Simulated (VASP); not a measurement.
Wanted: the native input for a VASP 6.6.1 run.

* Task: relaxation of cell and atoms
* Functional: PBE
* Potentials or basis: VASP PAW PBE potentials, release 64 (Cl)
* Cutoff: 500 eV
* k mesh: 15 × 15 × 15
* Occupations: fermi-dirac, width 0.05 eV
* Spin: no spin polarisation
* Target pressure: -0.8 GPa
* Dipole correction: no
* Further INCAR settings: ALGO = Normal; EDIFF = 1e-07; IBRION = 2; EDIFFG = -0.005; NSW = 60; ISIF = 3

The structure of Cl lies in POSCAR:

```
Cl
1.0
   -1.7614963618      1.7614963618      1.7614963618
    1.7614963618     -1.7614963618      1.7614963618
    1.7614963618      1.7614963618     -1.7614963618
Cl
1
Direct
    0.0000000000      0.0000000000      0.0000000000
```

These files were run (other wordings do the same):

INCAR

```
PREC = Accurate
ENCUT = 500
EDIFF = 1E-7
ISMEAR = -1
SIGMA = 0.05
LREAL = F
LASPH = T
NELM = 120
ALGO = Normal
ISIF = 3
LWAVE = F
LCHARG = F
GGA = PE
IBRION = 2
NSW = 60
EDIFFG = -0.005
PSTRESS = -8.0
GGA_COMPAT = F
NELMIN = 4
```

KPOINTS

```
regular mesh
0
Gamma
  15 15 15
```

Potentials or basis: VASP PAW PBE potentials, release 64 (Cl).

The run is started by

```bash
$ cat potpaw_PBE.64/Cl/POTCAR > POTCAR
$ mpirun -np 1 vasp_std > vasp.out
```

It gave:

```json
{
 "Relaxed volume": "21.88 Å³/atom",
 "Relaxed cell": "a = 3.052 Å, b = 3.052 Å, c = 3.052 Å, α = 109.47°, β = 109.47°, γ = 109.47°",
 "Space group after relaxing (to 0.1 Å)": "Im-3m (No. 229)",
 "Energy change on relaxing (the run minimises the enthalpy)": "+0.1 meV/atom",
 "Ionic steps": "2",
 "Pressure after relaxing": "-0.8 GPa",
 "Band gap on the k mesh": "zero (an odd number of electrons rules out a gap without spin polarisation)"
}
```

Caveat: the cell is relaxed towards a set pressure, so the run minimises the enthalpy, not the energy; an odd number of electrons without spin polarisation forces a metal; a magnetic or distorted state may lie lower.

It took 17 s on 1 thread of Intel(R) Xeon(R) Processor (Emerald Rapids), with other jobs on the host, peak memory 0.14 GiB.
